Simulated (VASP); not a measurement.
# Cd6Te (P-31m) in VASP: notebook, part 2 of 3

VASP 6.6.1.

## Step 3: Single point, PBE

This run uses another cell than the first one, of 27.23 Å³/atom.

Input file INCAR:

```
SYSTEM = Cd6Te
ALGO = Normal
EDIFF = 1E-6
ENCUT = 520
GGA = PE
ISIF = 2
ISMEAR = 0
LASPH = .True.
LCHARG = .False.
LREAL = .False.
LWAVE = .False.
NBANDS = 48
NELM = 100
PREC = Accurate
SIGMA = 0.2
```

Input file KPOINTS:

```
k-points
0
Gamma
  4 4 2
  0 0 0
```

Input file POSCAR:

```
Cd6Te
1.0
    5.3123842924      0.0000000000      0.0000000000
   -2.6561921462      4.6006597518      0.0000000000
    0.0000000000      0.0000000000      7.7995203959
Cd Te
6 1
Direct
    0.6604719605      0.6604719605      0.3272600543
    0.3395280395      0.0000000000      0.3272600543
    0.0000000000      0.6604719605      0.6727399457
    0.0000000000      0.3395280395      0.3272600543
    0.6604719605      0.0000000000      0.6727399457
    0.3395280395      0.3395280395      0.6727399457
    0.0000000000      0.0000000000      0.0000000000
```

Potentials or basis: VASP PAW PBE potentials, release 64 (Cd, Te).

The run is started by

```sh
$ cat potpaw_PBE.64/Cd/POTCAR potpaw_PBE.64/Te/POTCAR > POTCAR
$ mpirun -np 1 vasp_std > vasp.out
```

OUTCAR:

```text
SYSTEM = Cd6Te
   EDIFF = 1E-6
   ENCUT = 520
   GGA = PE
   ISIF = 2
   ISMEAR = 0
   LASPH = .True.
   LREAL = .False.
   NELM = 100
   PREC = Accurate

 ion  position               nearest neighbor table
   1  0.660  0.660  0.327-   2 3.04   2 3.04   4 3.04   4 3.04   4 3.12   2 3.12   7 3.13   6 3.19
                             5 3.24   3 3.24
   2  0.340  0.000  0.327-   1 3.04   4 3.04   1 3.04   4 3.04   4 3.12   1 3.12   7 3.13   5 3.19
                             6 3.24   3 3.24
   3  0.000  0.660  0.673-   5 3.04   5 3.04   6 3.04   6 3.04   6 3.12   5 3.12   7 3.13   4 3.19
                             2 3.24   1 3.24
   4  0.000  0.340  0.327-   2 3.04   2 3.04   1 3.04   1 3.04   1 3.12   2 3.12   7 3.13   3 3.19
                             5 3.24   6 3.24
   5  0.660  0.000  0.673-   3 3.04   6 3.04   6 3.04   3 3.04   3 3.12   6 3.12   7 3.13   2 3.19
                             1 3.24   4 3.24
   6  0.340  0.340  0.673-   5 3.04   5 3.04   3 3.04   3 3.04   3 3.12   5 3.12   7 3.13   1 3.19
                             2 3.24   4 3.24
   7  0.000  0.000  0.000-   1 3.13   3 3.13   4 3.13   6 3.13   5 3.13   2 3.13

  LATTYP: Found a hexagonal cell.
 ALAT       =     5.3123842924
 C/A-ratio  =     1.4681769930

  Lattice vectors:

 A1 = (   5.3123842924,   0.0000000000,   0.0000000000)
 A2 = (  -2.6561921462,   4.6006597518,   0.0000000000)
 A3 = (   0.0000000000,   0.0000000000,   7.7995203959)

Analysis of symmetry for initial positions (statically):
=====================================================================
 Subroutine PRICEL returns:
 Original cell was already a primitive cell.

 Routine SETGRP: Setting up the symmetry group for a
 hexagonal supercell.

 Subroutine GETGRP returns: Found 12 space group operations
 (whereof 12 operations were pure point group operations)
 out of a pool of 24 trial point group operations.

The static configuration has the point symmetry D_3d.

Analysis of symmetry for dynamics (positions and initial velocities):
=====================================================================
 Subroutine PRICEL returns:
 Original cell was already a primitive cell.

 Routine SETGRP: Setting up the symmetry group for a
 hexagonal supercell.

 Subroutine GETGRP returns: Found 12 space group operations
 (whereof 12 operations were pure point group operations)
 out of a pool of 24 trial point group operations.

The dynamic configuration has the point symmetry D_3d.

 Subroutine INISYM returns: Found 12 space group operations
 (whereof 12 operations are pure point group operations),
 and found     1 'primitive' translations

----------------------------------------------------------------------------------------

                                     Primitive cell

  volume of cell :     190.6240

  direct lattice vectors                    reciprocal lattice vectors
     5.312384292  0.000000000  0.000000000     0.188239394  0.108680065  0.000000000
    -2.656192146  4.600659752  0.000000000     0.000000000  0.217360130  0.000000000
     0.000000000  0.000000000  7.799520396     0.000000000  0.000000000  0.128213012

  length of vectors
     5.312384292  5.312384292  7.799520396     0.217360130  0.217360130  0.128213012

  position of ions in fractional coordinates (direct lattice)
     0.660471960  0.660471960  0.327260054
     0.339528040  0.000000000  0.327260054
     1.000000000  0.660471960  0.672739946
[... 49 lines left out ...]
  0.500000 -0.000000  0.500000      3.000000
  0.250000  0.250000  0.500000      6.000000
   k-points           NKPTS =      8   k-points in BZ     NKDIM =      8   number of bands    NBANDS=     48
   number of dos      NEDOS =    301   number of ions     NIONS =      7
   total plane-waves  NPLWV =  96000
   dimension x,y,z NGX =    40 NGY =   40 NGZ =   60
   dimension x,y,z NGXF=    80 NGYF=   80 NGZF=  120
   ions per type =               6   1
   NGX,Y,Z   is equivalent  to a cutoff of  12.52, 12.52, 12.79 a.u.
   NGXF,Y,Z  is equivalent  to a cutoff of  25.04, 25.04, 25.58 a.u.
 SYSTEM =  Cd6Te
   PREC   = accura    normal or accurate (medium, high low for compatibility)
   ISTART =      0    job   : 0-new  1-cont  2-samecut
   ICHARG =      2    charge: 1-file 2-atom 10-const
   ISPIN  =      1    spin polarized calculation?
   LNONCOLLINEAR =      F non collinear calculations
   LSORBIT =      F    spin-orbit coupling
   LASPH  =      T    aspherical Exc in radial PAW
   ENCUT  =  520.0 eV  38.22 Ry    6.18 a.u.   9.88  9.88 14.50*2*pi/ulx,y,z
   NELM   =    100;   NELMIN=  2; NELMDL= -5     # of ELM steps
   EDIFF  = 0.1E-05   stopping-criterion for ELM
   LREAL  =      F    real-space projection
   EDIFFG = 0.1E-04   stopping-criterion for IOM
   NSW    =      0    number of steps for IOM
   IBRION =     -1    ionic relax: 0-MD 1-quasi-New 2-CG
   NFREE  =      0    steps in history (QN), initial steepest desc. (CG)
   ISIF   =      2    stress and relaxation
   ISYM   =      2    0-nonsym 1-usesym 2-fastsym
   POTIM  = 0.5000    time-step for ionic-motion
   TEBEG  =    0.0;   TEEND  =   0.0 temperature during run
   PSTRESS=    0.0 pullay stress
   NELECT =      78.0000    total number of electrons
   NUPDOWN=      -1.0000    fix difference up-down
   EMIN   =  10.00;   EMAX   =-10.00  energy-range for DOS
   EFERMI =   0.00;   METHOD = LEGACY
   ISMEAR =     0;   SIGMA  =   0.20  broadening in eV -4-tet -1-fermi 0-gaus
   EFERMI_NEDOS =   21; number of points for ismear=-14 and -15
   IALGO  =     38    algorithm
   IMIX   =      4    mixing-type and parameters
     AMIX     =   0.40;   BMIX     =  1.00
     AMIX_MAG =   1.60;   BMIX_MAG =  1.00
  volume/ion in A,a.u.               =      27.23       183.77
  Fermi-wavevector in a.u.,A,eV,Ry     =   1.215385  2.296745 20.097991  1.477161
  Thomas-Fermi vector in A             =   2.350774
   LORBIT       =      0    0 simple, 1 ext, 2 COOP (PROOUT), +10 PAW based schemes
   GGA     = PE    functional components
   LHFCALC =     F    Hartree Fock is set to
   AEXX    =    0.0000 exact exchange contribution
   IVDW    =     0    specifies the selected vdW correction
   LEPSILON=     F    determine dielectric tensor
   LRPA    =     F    only Hartree local field effects (RPA)
 non-spin polarized calculation
 Gauss-broadening in eV      SIGMA  =   0.20
  energy-cutoff  :      520.00
  volume of cell :      190.62
 maximum number of plane-waves:      5141
 NGX is ok and might be reduce to    40
   NGX = 19   NGY = 19   NGZ = 29

 number of electron      77.9999990 magnetization

 Free energy of the ion-electron system (eV)
  ---------------------------------------------------
  ext. energy  EPLUGINS =         0.00000000
  ---------------------------------------------------
  free energy    TOTEN  =        -7.79012219 eV

  energy without entropy =       -7.74677498  energy(sigma->0) =       -7.76844858

 E-fermi :   2.3803     XC(G=0):  -9.6887

 val. band max:        2.2190145818   @ k =   0.2500   0.2500   0.5000
 cond. band min:       2.4386415722   @ k =   0.2500   0.2500   0.5000
 fundamental gap:      0.2196269905
 Fermi energy:         2.3803455127

 k-point     1 :       0.0000    0.0000    0.0000
  band No.  band energies     occupation
      1      -8.8483      2.00000
      2      -7.1253      2.00000
      3      -6.9414      2.00000
      4      -6.8377      2.00000
      5      -6.7277      2.00000
      6      -6.7277      2.00000
[... 397 lines left out ...]
     47       8.2528      0.00000
     48       8.4021      0.00000

------------------------ aborting loop because EDIFF is reached ----------------------------------------

  FORCE on cell =-STRESS in cart. coord.  units (eV):
  Direction    XX          YY          ZZ          XY          YZ          ZX
  --------------------------------------------------------------------------------------
  -------------------------------------------------------------------------------------
  Total        0.3467290      0.3467290      0.0568347      0.0000000      0.0000000      0.0000000
  in kB        2.9142263      2.9142263      0.4776903      0.0000000      0.0000000      0.0000000
  external PRESSURE =       2.1020476 kB  Pullay stress =       0.0000000 kB

 VOLUME and BASIS-vectors are now :
 -----------------------------------------------------------------------------
  energy-cutoff  :      520.00
  volume of cell :      190.62
      direct lattice vectors                 reciprocal lattice vectors
     5.312384292  0.000000000  0.000000000     0.188239394  0.108680065  0.000000000
    -2.656192146  4.600659752  0.000000000     0.000000000  0.217360130  0.000000000
     0.000000000  0.000000000  7.799520396     0.000000000  0.000000000  0.128213012

 POSITION                                       TOTAL-FORCE (eV/Angst)
 -----------------------------------------------------------------------------------
      1.75434      3.03861      2.55247         0.017612      0.030505      0.009969
      1.80370      0.00000      2.55247        -0.035224      0.000000      0.009969
     -1.75434      3.03861      5.24705        -0.017612      0.030505     -0.009969
     -0.90185      1.56205      2.55247         0.017612     -0.030505      0.009969
      3.50868      0.00000      5.24705         0.035224      0.000000     -0.009969
      0.90185      1.56205      5.24705        -0.017612     -0.030505     -0.009969
      0.00000      0.00000      0.00000         0.000000      0.000000     -0.000000
 -----------------------------------------------------------------------------------
    total drift:                                0.000000     -0.000000      0.000000

  FREE ENERGIE OF THE ION-ELECTRON SYSTEM (eV)
  ---------------------------------------------------
  free  energy   TOTEN  =        -7.7901221927 eV

  energy  without entropy=       -7.7467749757  energy(sigma->0) =       -7.76844858
```

It took 1.7 min on 1 thread of Intel Xeon 8259CL, shared host; peak memory 0.32 GiB.

Results:

```yaml
Free_energy: -7.7901 eV
Pressure: 0.2 GPa
Largest_force: 0.037 eV/Å
Band_gap_on_the_k_mesh: zero (bands 39 and 40 overlap by 0.88 eV)
```

Forces in eV/Å, atoms in the order of the input:
```
Cd   0.018  0.031  0.010
Cd  -0.035  0.000  0.010
Cd  -0.018  0.031 -0.010
Cd   0.018 -0.031  0.010
Cd   0.035  0.000 -0.010
Cd  -0.018 -0.031 -0.010
Te   0.000  0.000  0.000
```

Caveat: the k points lie up to 0.40 Å⁻¹ apart, too coarse for converged energies and pressures of a metal; spin-orbit coupling is left out, which moves the levels of the heavy elements.

(Continued in part 3 of 3.)
